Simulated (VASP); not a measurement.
A run of VASP 6.6.1:

Contents of INCAR:

```
SYSTEM = Si
PREC     = Accurate       ! precision mode
ENCUT    = 520            ! plane-wave cutoff, eV
EDIFF    = 1E-6           ! SCF threshold, eV
ISMEAR   = 0              ! smearing method
SIGMA    = 0.15           ! smearing width, eV
LREAL    = .FALSE.        ! projectors in reciprocal space
LASPH    = .TRUE.         ! aspherical terms in the spheres
NELM     = 60             ! most SCF steps
ALGO     = Normal         ! electronic algorithm
ISIF     = 2              ! what is computed and relaxed
LWAVE    = .FALSE.        ! write WAVECAR
LCHARG   = .TRUE.         ! write CHGCAR
LELF     = .TRUE.         ! ELF
LVHAR    = .TRUE.       
NBANDS   = 11             ! bands
```

File KPOINTS:

```
regular mesh
0
G
  26 26 26
  0 0 0
```

POSCAR

```
Si
1.0
   -2.3228550650      2.3228550650      1.3052992358
    2.3228550650     -2.3228550650      1.3052992358
    2.3228550650      2.3228550650     -1.3052992358
Si
2
Direct
    0.2500000000      0.7500000000      0.5000000000
    0.5000000000      0.5000000000      0.0000000000
```

Potentials or basis: VASP PAW LDA potentials, release 64 (Si).

The run is started by

```console
$ cat potpaw_LDA.64/Si/POTCAR > POTCAR
$ mpirun -np 1 vasp_std > vasp.out
```

Hardware: 1 thread of Intel(R) Xeon(R) 6975P-C (Granite Rapids), with other jobs on the host.

Task: How long does it take, and how much memory?

Result: Wall time 2.1 min on 1 thread of Intel(R) Xeon(R) 6975P-C (Granite Rapids) (shared host), peak memory 0.4 GiB. Counts: scf iterations 10, k points 1330.
